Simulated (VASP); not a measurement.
# Cr (Fd-3m) in VASP: further runs

Runs on Cr. Level: LDA. Tasks: single point.

Everything below comes from runs of VASP 6.6.1. Logs are shortened: lines on timing, memory, paths and dates and some standing lists are left out, and cuts for length are marked.

### Step 1. The cell of the first run

Symmetry: Fd-3m, No. 227, cubic system. The conventional cell has a = 4.737 Å, b = 4.737 Å, c = 4.737 Å, α = 90.00°, β = 90.00°, γ = 90.00°. Cr (site symmetry -43m) has 4 Cr at 2.05 Å within 2.7 Å.

This isn't the form of Cr at room conditions, which is bcc.

### Step 2. Single point, LDA (13.28 Å³/atom)

Input file INCAR:

```
SYSTEM = Cr
PREC = Accurate
ENCUT = 520
EDIFF = 1E-7
ISMEAR = -1
SIGMA = 0.1
LREAL = .False.
LASPH = .True.
NELM = 100
ALGO = Normal
ISIF = 2
LWAVE = .False.
LCHARG = .False.
NBANDS = 19
```

Input file KPOINTS:

```
regular mesh
0
Gamma
  18 18 18
  0 0 0
```

Input file POSCAR:

```
Cr
1.0
    0.0000000000      2.3682847572      2.3682847572
    2.3682847572      0.0000000000      2.3682847572
    2.3682847572      2.3682847572      0.0000000000
Cr
2
Direct
    0.1250000000      0.1250000000      0.1250000000
    0.8750000000      0.8750000000      0.8750000000
```

Potentials or basis: VASP PAW LDA potentials, release 64 (Cr_pv).

Command:

```console
> cat potpaw_LDA.64/Cr_pv/POTCAR > POTCAR
> mpirun -np 1 vasp_std > vasp.out
```

OUTCAR:

```text
SYSTEM = Cr
   PREC = Accurate
   ENCUT = 520
   EDIFF = 1E-7
   ISMEAR = -1
   LREAL = .False.
   LASPH = .True.
   NELM = 100
   ISIF = 2

 ion  position               nearest neighbor table
   1  0.125  0.125  0.125-   2 2.05   2 2.05   2 2.05   2 2.05
   2  0.875  0.875  0.875-   1 2.05   1 2.05   1 2.05   1 2.05

  LATTYP: Found a face centered cubic cell.
 ALAT       =     4.7365695144

  Lattice vectors:

 A1 = (   0.0000000000,   2.3682847572,   2.3682847572)
 A2 = (   2.3682847572,   0.0000000000,   2.3682847572)
 A3 = (   2.3682847572,   2.3682847572,   0.0000000000)

Analysis of symmetry for initial positions (statically):
=====================================================================
 Subroutine PRICEL returns:
 Original cell was already a primitive cell.

 Routine SETGRP: Setting up the symmetry group for a
 face centered cubic supercell.

 Subroutine GETGRP returns: Found 48 space group operations
 (whereof 12 operations were pure point group operations)
 out of a pool of 48 trial point group operations.

The static configuration has the point symmetry D_3d.
 The point group associated with its full space group is O_h .

Analysis of symmetry for dynamics (positions and initial velocities):
=====================================================================
 Subroutine PRICEL returns:
 Original cell was already a primitive cell.

 Routine SETGRP: Setting up the symmetry group for a
 face centered cubic supercell.

 Subroutine GETGRP returns: Found 48 space group operations
 (whereof 12 operations were pure point group operations)
 out of a pool of 48 trial point group operations.

The dynamic configuration has the point symmetry D_3d.
 The point group associated with its full space group is O_h .

 Subroutine INISYM returns: Found 48 space group operations
 (whereof 12 operations are pure point group operations),
 and found     1 'primitive' translations

----------------------------------------------------------------------------------------

                                     Primitive cell

  volume of cell :      26.5663

  direct lattice vectors                    reciprocal lattice vectors
     0.000000000  2.368284757  2.368284757    -0.211123261  0.211123261  0.211123261
     2.368284757  0.000000000  2.368284757     0.211123261 -0.211123261  0.211123261
     2.368284757  2.368284757  0.000000000     0.211123261  0.211123261 -0.211123261

  length of vectors
     3.349260423  3.349260423  3.349260423     0.365676214  0.365676214  0.365676214

  position of ions in fractional coordinates (direct lattice)
     0.125000000  0.125000000  0.125000000
     0.875000000  0.875000000  0.875000000

  ion indices of the primitive-cell ions
   primitive index   ion index
                 1           1
                 2           2

----------------------------------------------------------------------------------------

 KPOINTS: regular mesh

Automatic generation of k-mesh.
 Grid dimensions read from file:
 generate k-points for:   18   18   18

 Generating k-lattice:

  Cartesian coordinates                     Fractional coordinates (reciprocal lattice)
    -0.011729070  0.011729070  0.011729070     0.055555556  0.000000000  0.000000000
     0.011729070 -0.011729070  0.011729070     0.000000000  0.055555556  0.000000000
     0.011729070  0.011729070 -0.011729070     0.000000000  0.000000000  0.055555556

  Length of vectors
     0.020315345  0.020315345  0.020315345

  Shift w.r.t. Gamma in fractional coordinates (k-lattice)
     0.000000000  0.000000000  0.000000000

 Subroutine IBZKPT returns following result:
 ===========================================

 Found    195 irreducible k-points:

 Following reciprocal coordinates:
            Coordinates               Weight
  0.000000  0.000000  0.000000      1.000000
  0.055556  0.000000  0.000000      8.000000
  0.111111  0.000000  0.000000      8.000000
  0.166667  0.000000  0.000000      8.000000
  0.222222  0.000000  0.000000      8.000000
  0.277778  0.000000  0.000000      8.000000
[... 16 lines left out ...]
 -0.277778  0.055556  0.000000     24.000000
 -0.222222  0.055556  0.000000     24.000000
 [... further k-points ...]
   k-points           NKPTS =    195   k-points in BZ     NKDIM =    195   number of bands    NBANDS=     19
   number of dos      NEDOS =    301   number of ions     NIONS =      2
   total plane-waves  NPLWV =  21952
   dimension x,y,z NGX =    28 NGY =   28 NGZ =   28
   dimension x,y,z NGXF=    56 NGYF=   56 NGZF=   56
   ions per type =               2
   NGX,Y,Z   is equivalent  to a cutoff of  13.90, 13.90, 13.90 a.u.
   NGXF,Y,Z  is equivalent  to a cutoff of  27.80, 27.80, 27.80 a.u.
 SYSTEM =  Cr
   PREC   = accura    normal or accurate (medium, high low for compatibility)
   ISTART =      0    job   : 0-new  1-cont  2-samecut
   ICHARG =      2    charge: 1-file 2-atom 10-const
   ISPIN  =      1    spin polarized calculation?
   LNONCOLLINEAR =      F non collinear calculations
   LSORBIT =      F    spin-orbit coupling
   LASPH  =      T    aspherical Exc in radial PAW
   ENCUT  =  520.0 eV  38.22 Ry    6.18 a.u.   6.23  6.23  6.23*2*pi/ulx,y,z
   NELM   =    100;   NELMIN=  2; NELMDL= -5     # of ELM steps
   EDIFF  = 0.1E-06   stopping-criterion for ELM
   LREAL  =      F    real-space projection
   EDIFFG = 0.1E-05   stopping-criterion for IOM
   NSW    =      0    number of steps for IOM
   IBRION =     -1    ionic relax: 0-MD 1-quasi-New 2-CG
   NFREE  =      0    steps in history (QN), initial steepest desc. (CG)
   ISIF   =      2    stress and relaxation
   ISYM   =      2    0-nonsym 1-usesym 2-fastsym
   POTIM  = 0.5000    time-step for ionic-motion
   TEBEG  =    0.0;   TEEND  =   0.0 temperature during run
   PSTRESS=    0.0 pullay stress
   NELECT =      24.0000    total number of electrons
   NUPDOWN=      -1.0000    fix difference up-down
   EMIN   =  10.00;   EMAX   =-10.00  energy-range for DOS
   EFERMI =   0.00;   METHOD = LEGACY
   ISMEAR =    -1;   SIGMA  =   0.10  broadening in eV -4-tet -1-fermi 0-gaus
   EFERMI_NEDOS =   21; number of points for ismear=-14 and -15
   IALGO  =     38    algorithm
   IMIX   =      4    mixing-type and parameters
     AMIX     =   0.40;   BMIX     =  1.00
     AMIX_MAG =   1.60;   BMIX_MAG =  1.00
  volume/ion in A,a.u.               =      13.28        89.64
  Fermi-wavevector in a.u.,A,eV,Ry     =   1.582588  2.990659 34.076964  2.504586
  Thomas-Fermi vector in A             =   2.682489
   LORBIT       =      0    0 simple, 1 ext, 2 COOP (PROOUT), +10 PAW based schemes
   GGA     = CA    functional components
   LHFCALC =     F    Hartree Fock is set to
   AEXX    =    0.0000 exact exchange contribution
   IVDW    =     0    specifies the selected vdW correction
   LEPSILON=     F    determine dielectric tensor
   LRPA    =     F    only Hartree local field effects (RPA)
 non-spin polarized calculation
  energy-cutoff  :      520.00
  volume of cell :       26.57
 maximum number of plane-waves:       726
 NGX is ok and might be reduce to    28
   NGX = 13   NGY = 13   NGZ = 13

 number of electron      23.9999996 magnetization

 Free energy of the ion-electron system (eV)
  ---------------------------------------------------
  ext. energy  EPLUGINS =         0.00000000
  ---------------------------------------------------
  free energy    TOTEN  =       -16.60978180 eV

  energy without entropy =      -16.51130307  energy(sigma->0) =      -16.56054244

 E-fermi :   8.6456     XC(G=0): -12.7784

 val. band max:        8.6335175842   @ k =   0.2778   0.1111   0.0000
 cond. band min:       8.6479704439   @ k =   0.5000   0.3889   0.0000
 fundamental gap:      0.0144528597
 Fermi energy:         8.6456262928

 k-point     1 :       0.0000    0.0000    0.0000
  band No.  band energies     occupation
      1     -34.0001      2.00000
      2     -34.0001      2.00000
      3     -34.0001      2.00000
      4     -32.5998      2.00000
      5     -32.5998      2.00000
      6     -32.5998      2.00000
[... 11 lines left out ...]
     18      15.4055      0.00000
     19      15.4161      0.00000

 k-point     2 :       0.0556    0.0000    0.0000
  band No.  band energies     occupation
      1     -34.0064      2.00000
      2     -34.0064      2.00000
      3     -34.0013      2.00000
      4     -32.5997      2.00000
      5     -32.5931      2.00000
      6     -32.5931      2.00000
[... 11 lines left out ...]
     18      15.4055      0.00000
     19      15.4161      0.00000

 k-point     3 :       0.1111    0.0000    0.0000
  band No.  band energies     occupation
      1     -34.0243      2.00000
      2     -34.0243      2.00000
      3     -34.0049      2.00000
      4     -32.5992      2.00000
      5     -32.5743      2.00000
      6     -32.5743      2.00000
[... 11 lines left out ...]
     18      15.4057      0.00000
     19      15.4159      0.00000

 k-point     4 :       0.1667    0.0000    0.0000
  band No.  band energies     occupation
      1     -34.0509      2.00000
      2     -34.0509      2.00000
      3     -34.0109      2.00000
      4     -32.5978      2.00000
      5     -32.5464      2.00000
      6     -32.5464      2.00000
[... 11 lines left out ...]
     18      15.4060      0.00000
     19      15.4156      0.00000

 k-point     5 :       0.2222    0.0000    0.0000
  band No.  band energies     occupation
      1     -34.0821      2.00000
      2     -34.0821      2.00000
      3     -34.0192      2.00000
      4     -32.5952      2.00000
      5     -32.5135      2.00000
      6     -32.5135      2.00000
[... 11 lines left out ...]
     18      15.4064      0.00000
     19      15.4153      0.00000
[... 334 lines left out ...]
      2     -34.1693      2.00000
      3     -34.0063      2.00000
      4     -32.6163      2.00000
      5     -32.4212      2.00000
      6     -32.3844      2.00000
[... 11 lines left out ...]
     18      14.5841      0.00000
     19      15.4144      0.00000

 k-point    22 :      -0.3333    0.0556    0.0000
  band No.  band energies     occupation
      1     -34.1948      2.00000
      2     -34.1457      2.00000
      3     -34.0031      2.00000
      4     -32.6173      2.00000
      5     -32.4461      2.00000
      6     -32.4036      2.00000
[... 11 lines left out ...]
     18      15.4070      0.00000
     19      15.4130      0.00000

 k-point    23 :      -0.2778    0.0556    0.0000
  band No.  band energies     occupation
      1     -34.1666      2.00000
      2     -34.1163      2.00000
      3     -33.9993      2.00000
      4     -32.6180      2.00000
      5     -32.4771      2.00000
      6     -32.4316      2.00000
[... 11 lines left out ...]
     18      15.4070      0.00000
     19      15.4145      0.00000

 k-point    24 :      -0.2222    0.0556    0.0000
  band No.  band energies     occupation
      1     -34.1324      2.00000
      2     -34.0843      2.00000
      3     -33.9959      2.00000
      4     -32.6175      2.00000
      5     -32.5109      2.00000
      6     -32.4657      2.00000
[... 11 lines left out ...]
     18      15.4066      0.00000
     19      15.4150      0.00000

 [... further k-points ...]
[... 5 lines left out ...]
  --------------------------------------------------------------------------------------
  -------------------------------------------------------------------------------------
  Total        3.7733195      3.7733195      3.7733195     -0.0000000      0.0000000      0.0000000
  in kB      227.5633972    227.5633972    227.5633972     -0.0000000      0.0000000      0.0000000
  external PRESSURE =     227.5633972 kB  Pullay stress =       0.0000000 kB

 VOLUME and BASIS-vectors are now :
 -----------------------------------------------------------------------------
  energy-cutoff  :      520.00
  volume of cell :       26.57
      direct lattice vectors                 reciprocal lattice vectors
     0.000000000  2.368284757  2.368284757    -0.211123261  0.211123261  0.211123261
     2.368284757  0.000000000  2.368284757     0.211123261 -0.211123261  0.211123261
     2.368284757  2.368284757  0.000000000     0.211123261  0.211123261 -0.211123261

 POSITION                                       TOTAL-FORCE (eV/Angst)
 -----------------------------------------------------------------------------------
      0.59207      0.59207      0.59207         0.000000     -0.000000      0.000000
      4.14450      4.14450      4.14450        -0.000000      0.000000     -0.000000
 -----------------------------------------------------------------------------------
    total drift:                                0.000000     -0.000000     -0.000000

  FREE ENERGIE OF THE ION-ELECTRON SYSTEM (eV)
  ---------------------------------------------------
  free  energy   TOTEN  =       -16.6097818048 eV

  energy  without entropy=      -16.5113030744  energy(sigma->0) =      -16.56054244
```

It took 2 min on 1 thread of Intel Xeon 8259CL, shared host; peak memory 0.2 GiB.

Results:

```yaml
Free_energy: -16.6098 eV
Pressure: 22.8 GPa
Band_gap_on_the_k_mesh: zero (bands 12 and 13 overlap by 0.73 eV)
```

Levels at points of the mesh, in eV from the Fermi level:
| k point | band 8 | band 9 | band 10 | band 11 | band 12 | band 13 | band 14 | band 15 | band 16 | band 17 |
| --- | --- | --- | --- | --- | --- | --- | --- | --- | --- | --- |
| (0.00, 0.00, 0.00) | -2.38 | -2.38 | -1.42 | -1.42 | -1.42 | 1.22 | 1.22 | 1.22 | 3.90 | 3.90 |
| (0.50, 0.00, 0.00) | -2.27 | -2.24 | -2.24 | -1.57 | -1.57 | 0.28 | 2.20 | 2.20 | 3.43 | 3.43 |
| (0.50, 0.50, 0.00) | -3.75 | -1.47 | -1.47 | 0.38 | 0.38 | 0.63 | 0.63 | 3.71 | 3.71 | 5.01 |

Caveat: the cell stands under pressure; the run has no spin polarisation. Spin polarisation is off, so any magnetic state and its effect on volume and gap are missing.

### Step 3. Single point, LDA (13.89 Å³/atom)

This run uses another cell than the first one, of 13.89 Å³/atom.

Input file INCAR:

```
SYSTEM = Cr
ALGO = Normal ; EDIFF = 1E-6
ENCUT = 520 ; ISIF = 2
ISMEAR = -1 ; LASPH = .True.
LCHARG = .False. ; LREAL = .False.
LWAVE = .False. ; NBANDS = 19
NELM = 60 ; PREC = Accurate
SIGMA = 0.1
```

Input file KPOINTS:

```
k-points
0
Gamma
  18 18 18
  0 0 0
```

Input file POSCAR:

```
Cr
1.0
    0.0000000000      2.4036375029      2.4036375029
    2.4036375029      0.0000000000      2.4036375029
    2.4036375029      2.4036375029      0.0000000000
Cr
2
Direct
    0.1250000000      0.1250000000      0.1250000000
    0.8750000000      0.8750000000      0.8750000000
```

Potentials or basis: VASP PAW LDA potentials, release 64 (Cr_pv).

Command:

```console
> cat potpaw_LDA.64/Cr_pv/POTCAR > POTCAR
> mpirun -np 1 vasp_std > vasp.out
```

Wall time 1.9 min (1 thread of Intel Xeon 8259CL, shared host); peak memory 0.2 GiB.

The run converged. Its results:

```
Free energy            : -16.7465 eV
Pressure               : 13.7 GPa
Band gap on the k mesh : zero (bands 12 and 13 overlap by 0.70 eV)
```

Levels at points of the mesh, in eV from the Fermi level:
| k point | band 9 | band 10 | band 11 | band 12 | band 13 | band 14 | band 15 | band 16 |
| --- | --- | --- | --- | --- | --- | --- | --- | --- |
| (0.00, 0.00, 0.00) | -2.19 | -1.33 | -1.33 | -1.33 | 1.18 | 1.18 | 1.18 | 3.73 |
| (0.50, 0.00, 0.00) | -2.06 | -2.06 | -1.45 | -1.45 | 0.21 | 2.12 | 2.12 | 3.29 |
| (0.50, 0.50, 0.00) | -1.35 | -1.35 | 0.27 | 0.27 | 0.66 | 0.66 | 3.56 | 3.56 |

Caveat: the cell stands under pressure; the run has no spin polarisation. Spin polarisation is off, so any magnetic state and its effect on volume and gap are missing.

### Step 4. Single point, LDA (14.49 Å³/atom)

This run uses another cell than the first one, of 14.49 Å³/atom.

Input file INCAR:

```
SYSTEM = Cr
  ALGO = Normal
  EDIFF = 1E-7
  ENCUT = 520
  GGA = CA
  ISIF = 2
  ISMEAR = -1
  LASPH = .True.
  LCHARG = .True.
  LELF = .True.
  LREAL = .False.
  LVHAR = .True.
  LWAVE = .False.
  NBANDS = 19
  NELM = 100
  PREC = Accurate
  SIGMA = 0.1
```

KPOINTS is that of step 3.

Input file POSCAR:

```
Cr
1.0
    0.0000000000      2.4379798214      2.4379798214
    2.4379798214      0.0000000000      2.4379798214
    2.4379798214      2.4379798214      0.0000000000
Cr
2
Direct
    0.1250000000      0.1250000000      0.1250000000
    0.8750000000      0.8750000000      0.8750000000
```

Command:

```console
> cat potpaw_LDA.64/Cr_pv/POTCAR > POTCAR
> mpirun -np 1 vasp_std > vasp.out
```

Run time: 2.1 min. Hardware: 1 thread of Intel Xeon 8259CL, shared host; peak memory 0.21 GiB.

The run converged. Its results:

```yaml
Free_energy: -16.8225 eV
Pressure: 6.6 GPa
Band_gap_on_the_k_mesh: zero (bands 12 and 13 overlap by 0.63 eV)
```

Levels at points of the mesh, in eV from the Fermi level:
```tsv
k point	band 10	band 11	band 12	band 13	band 14	band 15
(0.00, 0.00, 0.00)	-1.25	-1.25	-1.25	1.16	1.16	1.16
(0.50, 0.00, 0.00)	-1.90	-1.35	-1.35	0.16	2.03	2.03
(0.50, 0.50, 0.00)	-1.25	0.17	0.17	0.68	0.68	3.42
```

Caveat: the cell stands under pressure; the run has no spin polarisation. Spin polarisation is off, so any magnetic state and its effect on volume and gap are missing.

[end of part 1 of 2]
